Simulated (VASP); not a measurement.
# AlRh in VASP: single point with PBEsol

Aim: the single point of AlRh with PBEsol.

Program: VASP 6.6.1. These are calculated values, not measurements. Logs are shortened: lines on timing, memory, paths and dates and some standing lists are left out, and cuts for length are marked.

### 1 The cell of the first run

The cell holds a slab with vacuum, 18 atoms: a = 4.202 Å, b = 5.147 Å, c = 23.705 Å, α = 90.00°, β = 90.00°, γ = 90.00°.

### 2 Single point, PBEsol

Contents of INCAR:

```
SYSTEM = AlRh
ALGO     = Normal         ! electronic algorithm
DIPOL    = 0.5 0.5 0.500
EDIFF    = 1E-6           ! SCF threshold, eV
ENCUT    = 400            ! plane-wave cutoff, eV
GGA      = PS             ! functional
GGA_COMPAT= .False.      
IDIPOL   = 3            
ISIF     = 2              ! what is computed and relaxed
ISMEAR   = 1              ! smearing method
LASPH    = .True.         ! aspherical terms in the spheres
LCHARG   = .True.         ! write CHGCAR
LDIPOL   = .True.       
LELF     = .True.         ! ELF
LREAL    = .False.        ! projectors in reciprocal space
LVACPOTAV= .True.       
LVHAR    = .True.       
LWAVE    = .False.        ! write WAVECAR
NBANDS   = 96             ! bands
NELM     = 120            ! most SCF steps
NELMDL   = -8           
PREC     = Accurate       ! precision mode
SIGMA    = 0.1            ! smearing width, eV
```

Contents of KPOINTS:

```
k-points
0
Gamma
  7 5 1
  0 0 0
```

Contents of POSCAR:

```
AlRh
1.0
    4.2024097191      0.0000000000      0.0000000000
    0.0000000000      5.1468798154      0.0000000000
    0.0000000000      0.0000000000     23.7050300394
Rh Al
9 9
Direct
    0.0000000000     -0.0103988825      0.3022079677
    0.5000000000      0.6502896688      0.3461169287
    0.0000000000      0.3291670848      0.3996645706
    0.5000000000     -0.0025970032      0.4492115823
    0.0000000000      0.6666667490      0.5000002426
    0.5000000000      0.3359304544      0.5507889130
    0.0000000000      0.0041662490      0.6003358916
    0.5000000000      0.6830435219      0.6538835301
    0.0000000000      0.3437321567      0.6977925002
    0.0000000000      0.4923938941      0.2982599966
    0.5000000000      0.1541915070      0.3424412602
    0.0000000000      0.8287050737      0.3979135395
    0.5000000000      0.4983974397      0.4476531706
    0.0000000000      0.1666667589      0.5000002336
    0.5000000000      0.8349358816      0.5523473092
    0.0000000000      0.5046284274      0.6020869459
    0.5000000000      0.1791416920      0.6575591965
    0.0000000000      0.8409393266      0.7017404561
```

Potentials or basis: VASP PAW PBE potentials, release 64 (Rh_pv, Al).

The run is started by

```sh
$ cat potpaw_PBE.64/Rh_pv/POTCAR potpaw_PBE.64/Al/POTCAR > POTCAR
$ mpirun -np 1 vasp_std > vasp.out
```

OUTCAR:

```text
SYSTEM = AlRh
   EDIFF = 1E-6
   ENCUT = 400
   GGA = PS
   ISIF = 2
   ISMEAR = 1
   LASPH = .True.
   LREAL = .False.
   NELM = 120
   NELMDL = -8
   PREC = Accurate

 ion  position               nearest neighbor table
   1  0.000  0.990  0.302-  12 2.42  11 2.46  11 2.46  10 2.56  10 2.59   3 2.90   2 2.92   2 2.92

   2  0.500  0.650  0.346-  10 2.52  10 2.52  13 2.53  11 2.55  11 2.59  12 2.60  12 2.60   1 2.92
                             1 2.92   3 2.96   3 2.96   4 3.03
   3  0.000  0.329  0.400-  14 2.52  13 2.54  13 2.54  10 2.55  12 2.57  12 2.58  11 2.66  11 2.66
                             1 2.90   5 2.95   4 2.95   4 2.95   2 2.96   2 2.96
   4  0.500  0.997  0.449-  13 2.57  14 2.57  14 2.57  12 2.58  12 2.58  13 2.58  15 2.58  11 2.66
                             3 2.95   3 2.95   5 2.96   5 2.96   6 2.97   2 3.03
   5  0.000  0.667  0.500-  16 2.56  12 2.56  14 2.57  14 2.57  15 2.59  15 2.59  13 2.59  13 2.59
                             7 2.95   3 2.95   4 2.96   4 2.96   6 2.96   6 2.96
   6  0.500  0.336  0.551-  15 2.57  14 2.57  14 2.57  16 2.58  16 2.58  15 2.58  13 2.58  17 2.66
                             7 2.95   7 2.95   5 2.96   5 2.96   4 2.97   8 3.03
   7  0.000  0.004  0.600-  14 2.52  15 2.54  15 2.54  18 2.55  16 2.57  16 2.58  17 2.66  17 2.66
                             9 2.90   5 2.95   6 2.95   6 2.95   8 2.96   8 2.96
   8  0.500  0.683  0.654-  18 2.52  18 2.52  15 2.53  17 2.55  17 2.59  16 2.60  16 2.60   9 2.92
                             9 2.92   7 2.96   7 2.96   6 3.03
   9  0.000  0.344  0.698-  16 2.42  17 2.46  17 2.46  18 2.56  18 2.59   7 2.90   8 2.92   8 2.92
[... 4 lines left out ...]
                            10 2.92  12 2.99  12 2.99  13 3.06
  12  0.000  0.829  0.398-   1 2.42   5 2.56   3 2.57   3 2.58   4 2.58   4 2.58   2 2.60   2 2.60
                            10 2.93  13 2.95  13 2.95  14 2.98  11 2.99  11 2.99
  13  0.500  0.498  0.448-   2 2.53   3 2.54   3 2.54   4 2.57   4 2.58   6 2.58   5 2.59   5 2.59
                            12 2.95  12 2.95  14 2.98  14 2.98  15 3.03  11 3.06
  14  0.000  0.167  0.500-   3 2.52   7 2.52   5 2.57   5 2.57   4 2.57   4 2.57   6 2.57   6 2.57
                            13 2.98  13 2.98  15 2.98  15 2.98  12 2.98  16 2.98
  15  0.500  0.835  0.552-   8 2.53   7 2.54   7 2.54   6 2.57   6 2.58   4 2.58   5 2.59   5 2.59
                            16 2.95  16 2.95  14 2.98  14 2.98  13 3.03  17 3.06
  16  0.000  0.505  0.602-   9 2.42   5 2.56   7 2.57   7 2.58   6 2.58   6 2.58   8 2.60   8 2.60
                            18 2.93  15 2.95  15 2.95  14 2.98  17 2.99  17 2.99
  17  0.500  0.179  0.658-   9 2.46   9 2.46   8 2.55   8 2.59   6 2.66   7 2.66   7 2.66  18 2.92
                            18 2.92  16 2.99  16 2.99  15 3.06
  18  0.000  0.841  0.702-   8 2.52   8 2.52   7 2.55   9 2.56   9 2.59  17 2.92  17 2.92  16 2.93

  LATTYP: Found a simple orthorhombic cell.
 ALAT       =     4.2024097191
 B/A-ratio  =     1.2247448867
 C/A-ratio  =     5.6408183932

  Lattice vectors:

 A1 = (   4.2024097191,   0.0000000000,   0.0000000000)
 A2 = (   0.0000000000,   5.1468798154,   0.0000000000)
 A3 = (   0.0000000000,   0.0000000000,  23.7050300394)

[... 166 lines left out ...]
     AMIX     =   0.40;   BMIX     =  1.00
     AMIX_MAG =   1.60;   BMIX_MAG =  1.00
  volume/ion in A,a.u.               =      28.48       192.22
  Fermi-wavevector in a.u.,A,eV,Ry     =   1.115027  2.107096 16.915933  1.243286
  Thomas-Fermi vector in A             =   2.251628
   LORBIT       =      0    0 simple, 1 ext, 2 COOP (PROOUT), +10 PAW based schemes
   GGA     = PS    functional components
   LHFCALC =     F    Hartree Fock is set to
   AEXX    =    0.0000 exact exchange contribution
   IVDW    =     0    specifies the selected vdW correction
   LEPSILON=     F    determine dielectric tensor
   LRPA    =     F    only Hartree local field effects (RPA)
 non-spin polarized calculation
 Methfessel and Paxton  Order N= 1 SIGMA  =   0.10
  energy-cutoff  :      400.00
  volume of cell :      512.72
 maximum number of plane-waves:      9354
 NGX is ok and might be reduce to    28
   NGX = 13   NGY = 17   NGZ = 77

 number of electron     161.9999936 magnetization

 dipolmoment           0.000000      0.000000     -0.000005 electrons x Angstroem

 Free energy of the ion-electron system (eV)
  ---------------------------------------------------
  ext. energy  EPLUGINS =         0.00000000
  ---------------------------------------------------
  free energy    TOTEN  =      -123.30367900 eV

  energy without entropy =     -123.30632340  energy(sigma->0) =     -123.30456046

 E-fermi :   2.7503     XC(G=0):  -6.7583

 val. band max:        2.6978439584   @ k =   0.2857   0.2000   0.0000
 cond. band min:       2.7977904138   @ k =   0.2857   0.4000   0.0000
 fundamental gap:      0.0999464554
 Fermi energy:         2.7502816938

 k-point     1 :       0.0000    0.0000    0.0000
  band No.  band energies     occupation
      1     -43.7596      2.00000
      2     -43.7273      2.00000
      3     -43.7109      2.00000
      4     -43.6708      2.00000
      5     -43.6608      2.00000
      6     -43.6436      2.00000
[... 1141 lines left out ...]
     92       5.3246      0.00000
     93       6.0005      0.00000
 [bands above 93 left out]

------------------------ aborting loop because EDIFF is reached ----------------------------------------

  FORCE on cell =-STRESS in cart. coord.  units (eV):
  Direction    XX          YY          ZZ          XY          YZ          ZX
  --------------------------------------------------------------------------------------
  -------------------------------------------------------------------------------------
  Total       -5.6183728     -7.4907912     -0.7670270      0.0000000     -0.0871260      0.0000000
  in kB      -17.5565107    -23.4075170     -2.3968359      0.0000000     -0.2722547      0.0000000
  external PRESSURE =     -14.4536212 kB  Pullay stress =       0.0000000 kB

 VOLUME and BASIS-vectors are now :
 -----------------------------------------------------------------------------
  energy-cutoff  :      400.00
  volume of cell :      512.72
      direct lattice vectors                 reciprocal lattice vectors
     4.202409719  0.000000000  0.000000000     0.237958711  0.000000000  0.000000000
     0.000000000  5.146879815  0.000000000     0.000000000  0.194292472  0.000000000
     0.000000000  0.000000000 23.705030039     0.000000000  0.000000000  0.042185140

 POSITION                                       TOTAL-FORCE (eV/Angst)
 -----------------------------------------------------------------------------------
      0.00000      5.09336      7.16385         0.000000     -0.003816     -0.021209
      2.10120      3.34696      8.20471         0.000000      0.005220      0.004020
      0.00000      1.69418      9.47406         0.000000     -0.015731     -0.019552
      2.10120      5.13351     10.64857         0.000000     -0.004811      0.004207
      0.00000      3.43125     11.85252         0.000000      0.000000      0.000000
      2.10120      1.72899     13.05647         0.000000      0.004811     -0.004207
[... 10 lines left out ...]
      2.10120      0.92202     15.58746         0.000000     -0.005959      0.011817
      0.00000      4.32821     16.63478         0.000000     -0.006256      0.007347
 -----------------------------------------------------------------------------------
    total drift:                                0.000000     -0.001497     -0.001173

  FREE ENERGIE OF THE ION-ELECTRON SYSTEM (eV)
  ---------------------------------------------------
  free  energy   TOTEN  =      -123.3036789995 eV

  energy  without entropy=     -123.3063233953  energy(sigma->0) =     -123.30456046

 vacuum level on the upper side and lower side of the slab         7.253         7.253
```

OSZICAR:

```text
N       E                     dE             d eps       ncg     rms          rms(c)
DAV:   1     0.119252436885E+04    0.11925E+04   -0.85771E+04  3040   0.127E+03
DAV:   2    -0.760570701355E+02   -0.12686E+04   -0.12240E+04  2544   0.379E+02
DAV:   3    -0.128694609091E+03   -0.52638E+02   -0.50651E+02  2752   0.718E+01
[... 22 lines left out ...]
DAV:  26    -0.123303650083E+03   -0.38814E-04   -0.21122E-06  1888   0.307E-03    0.889E-04
DAV:  27    -0.123303675201E+03   -0.25119E-04   -0.22940E-06  1752   0.189E-03    0.363E-04
DAV:  28    -0.123303677752E+03   -0.25506E-05   -0.16270E-07  1656   0.766E-04    0.175E-04
DAV:  29    -0.123303678766E+03   -0.10144E-05   -0.64872E-08  1448   0.440E-04    0.946E-05
DAV:  30    -0.123303679000E+03   -0.23305E-06   -0.31534E-08  1472   0.313E-04
   1 F= -.12330368E+03 E0= -.12330456E+03  d E =0.264440E-02
```

stdout:

```text
POSCAR found type information on POSCAR RhAl
 POSCAR found :  2 types and      18 ions
 scaLAPACK will be used
 -----------------------------------------------------------------------------
[... 34 lines left out ...]
|     Did not find any points to average over, which means that no vacuum     |
|     field-free region was found. Please increase the size of  your cell     |
|     in the dimension of the dipole correction to obtain accurate            |
|     workfunction values.                                                    |
|                                                                             |
 -----------------------------------------------------------------------------
```

Run time: 22 min. Hardware: 1 thread of Oxide Virtual Turin-like, shared host; peak memory 0.52 GiB.

What came out:

```
Free energy            : -123.3037 eV
Largest force          : 0.029 eV/Å
Band gap on the k mesh : zero (bands 81 and 82 overlap by 0.94 eV)
```

Forces on the atoms (eV/Å):
```
Rh   0.000 -0.004 -0.021
Rh   0.000  0.005  0.004
Rh   0.000 -0.016 -0.020
Rh   0.000 -0.005  0.004
Rh   0.000  0.000  0.000
Rh   0.000  0.005 -0.004
Rh   0.000  0.016  0.020
Rh   0.000 -0.005 -0.004
Rh   0.000  0.004  0.021
Al   0.000  0.006 -0.007
Al   0.000  0.006 -0.012
Al   0.000  0.017  0.024
Al   0.000 -0.005  0.009
Al   0.000  0.000  0.000
Al   0.000  0.005 -0.009
Al   0.000 -0.017 -0.024
Al   0.000 -0.006  0.012
Al   0.000 -0.006  0.007
```

Levels at points of the mesh, in eV from the Fermi level:
```tsv
k point	band 76	band 77	band 78	band 79	band 80	band 81	band 82	band 83	band 84	band 85
(0.00, 0.00, 0.00)	-1.09	-1.04	-0.82	-0.57	-0.29	-0.22	-0.10	0.09	0.73	1.05
```

Caveat: the PAW data sets were made with another functional, which shifts forces and pressure a little.

The gap in the log of VASP goes by the Fermi energy; the results here count the filled bands.